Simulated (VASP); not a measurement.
# MgSe (F-43m) in VASP: a series of runs, part 2 of 2

VASP 6.6.1.

### Step 4. Single point, PBE+D3(BJ)

File INCAR:

```
SYSTEM = MgSe
PREC     = Accurate       ! precision mode
ENCUT    = 600            ! plane-wave cutoff, eV
EDIFF    = 1E-6           ! SCF threshold, eV
ISMEAR   = 0              ! smearing method
SIGMA    = 0.1            ! smearing width, eV
LREAL    = .False.        ! projectors in reciprocal space
LASPH    = .True.         ! aspherical terms in the spheres
NELM     = 120            ! most SCF steps
ALGO     = Normal         ! electronic algorithm
ISIF     = 2              ! what is computed and relaxed
LWAVE    = .False.        ! write WAVECAR
LCHARG   = .True.         ! write CHGCAR
GGA      = PE             ! functional
IVDW     = 12             ! dispersion correction
LELF     = .True.         ! ELF
LVHAR    = .True.       
NBANDS   = 11             ! bands
GGA_COMPAT= .False.
```

File KPOINTS:

```
regular mesh
0
Gamma
  4 4 4
  0 0 0
```

File POSCAR:

```
MgSe
1.0
    0.0000000000      2.9689276942      2.9689276942
    2.9689276942      0.0000000000      2.9689276942
    2.9689276942      2.9689276942      0.0000000000
Mg Se
1 1
Direct
    0.0000000000      0.0000000000      0.0000000000
    0.2500000000      0.2500000000      0.2500000000
```

Potentials or basis: VASP PAW PBE potentials, release 64 (Mg, Se).

Command:

```
cat potpaw_PBE.64/Mg/POTCAR potpaw_PBE.64/Se/POTCAR > POTCAR
mpirun -np 1 vasp_std > vasp.out
```

OUTCAR:

```text
SYSTEM = MgSe
   PREC = Accurate
   ENCUT = 600
   EDIFF = 1E-6
   ISMEAR = 0
   LREAL = .False.
   LASPH = .True.
   NELM = 120
   ISIF = 2
   GGA = PE
   IVDW = 12
 IVDW          = 12

 ion  position               nearest neighbor table
   1  0.000  0.000  0.000-   2 2.57   2 2.57   2 2.57   2 2.57
   2  0.250  0.250  0.250-   1 2.57   1 2.57   1 2.57   1 2.57

  LATTYP: Found a face centered cubic cell.
 ALAT       =     5.9378553884

  Lattice vectors:

 A1 = (   0.0000000000,   2.9689276942,   2.9689276942)
 A2 = (   2.9689276942,   0.0000000000,   2.9689276942)
 A3 = (   2.9689276942,   2.9689276942,   0.0000000000)

Analysis of symmetry for initial positions (statically):
=====================================================================
 Subroutine PRICEL returns:
 Original cell was already a primitive cell.

 Routine SETGRP: Setting up the symmetry group for a
 face centered cubic supercell.

 Subroutine GETGRP returns: Found 24 space group operations
 (whereof 24 operations were pure point group operations)
 out of a pool of 48 trial point group operations.

The static configuration has the point symmetry T_d .
[... 154 lines left out ...]
      1     -10.9018      2.00000
      2       0.7112      2.00000
      3       0.7112      2.00000
      4       0.7112      2.00000
      5       3.3653      0.00000
      6       7.8266      0.00000
      7       7.8266      0.00000
      8       7.8266      0.00000
      9      10.9999      0.00000
     10      10.9999      0.00000
     11      12.3998      0.00000
[... 85 lines left out ...]
 k-point     8 :      -0.2500    0.5000    0.2500
  band No.  band energies     occupation
      1     -10.1474      2.00000
      2      -1.7793      2.00000
      3      -1.1774      2.00000
      4      -0.6944      2.00000
      5       5.9124      0.00000
      6       7.8581      0.00000
      7       8.2560      0.00000
      8       8.4215      0.00000
      9      12.2476      0.00000
     10      13.5702      0.00000
     11      14.2228      0.00000

------------------------ aborting loop because EDIFF is reached ----------------------------------------

 Edisp (eV)   -0.56467

 E8    (eV) :    -0.2398

  FORCE on cell =-STRESS in cart. coord.  units (eV):
  Direction    XX          YY          ZZ          XY          YZ          ZX
  --------------------------------------------------------------------------------------
  -------------------------------------------------------------------------------------
  Total      -0.17475    -0.17475    -0.17475    -0.00000     0.00000     0.00000
  in kB      -5.34933    -5.34933    -5.34933    -0.00000     0.00000     0.00000
  external pressure =       -5.35 kB  Pullay stress =        0.00 kB

 VOLUME and BASIS-vectors are now :
 -----------------------------------------------------------------------------
  energy-cutoff  :      600.00
  volume of cell :       52.34
      direct lattice vectors                 reciprocal lattice vectors
     0.000000000  2.968927694  2.968927694    -0.168410972  0.168410972  0.168410972
     2.968927694  0.000000000  2.968927694     0.168410972 -0.168410972  0.168410972
     2.968927694  2.968927694  0.000000000     0.168410972  0.168410972 -0.168410972

 POSITION                                       TOTAL-FORCE (eV/Angst)
 -----------------------------------------------------------------------------------
      0.00000      0.00000      0.00000         0.000000     -0.000000      0.000000
      1.48446      1.48446      1.48446        -0.000000      0.000000     -0.000000
 -----------------------------------------------------------------------------------
    total drift:                                0.000000      0.000000      0.000000

  FREE ENERGIE OF THE ION-ELECTRON SYSTEM (eV)
  ---------------------------------------------------
  free  energy   TOTEN  =        -8.0570337571 eV

  energy  without entropy=       -8.0570337571  energy(sigma->0) =       -8.05703376
```

OSZICAR:

```text
N       E                     dE             d eps       ncg     rms          rms(c)
DAV:   1     0.271667087197E+02    0.27167E+02   -0.33120E+03   176   0.619E+02
DAV:   2    -0.578321929881E+01   -0.32950E+02   -0.31928E+02   208   0.980E+01
DAV:   3    -0.783762980812E+01   -0.20544E+01   -0.20514E+01   214   0.269E+01
DAV:   4    -0.785220202609E+01   -0.14572E-01   -0.14570E-01   200   0.275E+00
DAV:   5    -0.785234351747E+01   -0.14149E-03   -0.14149E-03   220   0.267E-01    0.301E+00
DAV:   6    -0.752287942589E+01    0.32946E+00   -0.66836E-01   188   0.294E+00    0.183E+00
DAV:   7    -0.748667426984E+01    0.36205E-01   -0.26271E-01   212   0.199E+00    0.103E+00
DAV:   8    -0.749246958104E+01   -0.57953E-02   -0.14546E-02   197   0.644E-01    0.376E-01
DAV:   9    -0.749223104150E+01    0.23854E-03   -0.50826E-04   203   0.111E-01    0.195E-01
DAV:  10    -0.749234989963E+01   -0.11886E-03   -0.51006E-04   191   0.967E-02    0.306E-02
DAV:  11    -0.749235915950E+01   -0.92599E-05   -0.57348E-05   212   0.300E-02    0.285E-02
DAV:  12    -0.749236089641E+01   -0.17369E-05   -0.83028E-06   206   0.123E-02    0.257E-03
DAV:  13    -0.749236094562E+01   -0.49210E-07   -0.13096E-07   136   0.198E-03
   1 F= -.80570338E+01 E0= -.80570338E+01  d E =-.215993E-11
```

Run time: 11 s. Hardware: 1 thread of Intel Xeon 8259CL, shared host; peak memory 0.21 GiB.

What came out:

```
Free energy                : -8.0570 eV
Pressure                   : -0.5 GPa
Band gap on the k mesh     : 2.65 eV, direct
Dispersion energy per atom : -0.282 eV
```

Levels at points of the mesh, in eV from the valence-band top:
```tsv
k point	band 1	band 2	band 3	band 4	band 5	band 6	band 7	band 8
(0.00, 0.00, 0.00)	-11.61	0.00	0.00	0.00	2.65	7.12	7.12	7.12
(0.50, 0.00, 0.00)	-11.05	-3.22	-0.37	-0.37	4.23	6.93	6.93	8.20
(0.50, 0.50, 0.00)	-10.86	-2.95	-1.11	-1.11	3.42	4.89	10.75	11.30
```

Caveat: the k points lie up to 0.46 Å⁻¹ apart. PBE gaps usually lie below the measured ones, often by a third to a half.

### Step 5. Overview

```csv
level,spin,k mesh,gap on the mesh (eV),pressure (GPa),moment (μB)
RPBE,"collinear, ferromagnetic start","2 × 2 × 2, shifted",4.07,3.5,0.00
PBE+D3(BJ),"collinear, ferromagnetic start",4 × 4 × 4,2.65,-0.5,0.00
PBE+D3(BJ),off,4 × 4 × 4,2.65,-0.5,-
```

Alike in all rows: task single point; potentials or basis VASP PAW PBE potentials, release 64 (Mg, Se); cell as given; cutoff (eV) 600; smearing gaussian 0.1 eV.

Caveats: all runs use coarse meshes; the PAW data sets were made with another functional, which shifts forces and pressure a little (some runs); three body term missing (some runs).

Absolute energies hang on the potentials; compare differences alone.
